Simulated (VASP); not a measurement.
Input of a VASP 6.6.1 run:

Contents of POSCAR:

```
NiO
1.0
    4.2480618600      2.1240309300      2.1240309300
    2.1240309300      4.2480618600      2.1240309300
    2.1240309300      2.1240309300      4.2480618600
Ni O
2 2
Direct
    0.0000000000      0.0000000000      0.0000000000
    0.5000000000      0.5000000000      0.5000000000
    0.2500000000      0.2500000000      0.2500000000
    0.7500000000      0.7500000000      0.7500000000
```

The input INCAR.step1:

```
SYSTEM = NiO
PREC = Accurate
ENCUT = 660
ISMEAR = -1
SIGMA = 0.0355
LREAL = .FALSE.
LASPH = .TRUE.
NELM = 200
ISPIN = 2
MAGMOM = 1.6 -1.6 0 0
LMAXMIX = 4
NBANDS = 28
GGA = PE
ALGO = Normal
EDIFF = 1E-5
LWAVE = .TRUE.
LCHARG = .FALSE.
GGA_COMPAT = .FALSE.
```

Contents of INCAR.step2:

```
SYSTEM = NiO
PREC = Accurate
ENCUT = 660
EDIFF = 1E-6
ISMEAR = -1
SIGMA = 0.0355
LREAL = .FALSE.
LASPH = .TRUE.
NELM = 200
ALGO = Normal
ISIF = 2
LWAVE = .FALSE.
LCHARG = .FALSE.
ISPIN = 2
MAGMOM = 1.6 -1.6 0 0
LORBIT = 11
LMAXMIX = 4
METAGGA = R2SCAN
LMIXTAU = .TRUE.
NBANDS = 28
ISTART = 1
GGA_COMPAT = .FALSE.
```

KPOINTS

```
regular mesh
0
G
  7 7 7
  0 0 0
```

Potentials or basis: VASP PAW PBE potentials, release 64 (Ni, O).

Run with:

```sh
$ cat potpaw_PBE.64/Ni/POTCAR potpaw_PBE.64/O/POTCAR > POTCAR
$ cp INCAR.step1 INCAR
$ mpirun -np 1 vasp_std > vasp.out
$ cp INCAR.step2 INCAR
$ mpirun -np 1 vasp_std > vasp.out
```

Task: Estimate the site moments.

Result: Ni +1.58, -1.58; O +0.00 μB.

Task: Predict the pressure.

Result: -11.9 GPa.

Task: What does it give for the net moment?

Result: 0.00 μB per cell.

Task: What does it give for the band gap on the k mesh?

Result: 2.39 eV.

Stress tensor (GPa, compression positive):
```
-11.91  -0.16  -0.16
 -0.16 -11.91  -0.16
 -0.16  -0.16 -11.91
```

Caveat: the cell stands under tension; the PAW data sets were made with another functional, which shifts forces and pressure a little; an odd mesh through Γ misses points on the zone boundary, where band edges can lie.

Cost: the r2SCAN single point behind this (4 atoms in its input) took 43 min of wall time on one MPI rank of virtual AMD Turin. The host was shared with other jobs, which can slow a run.
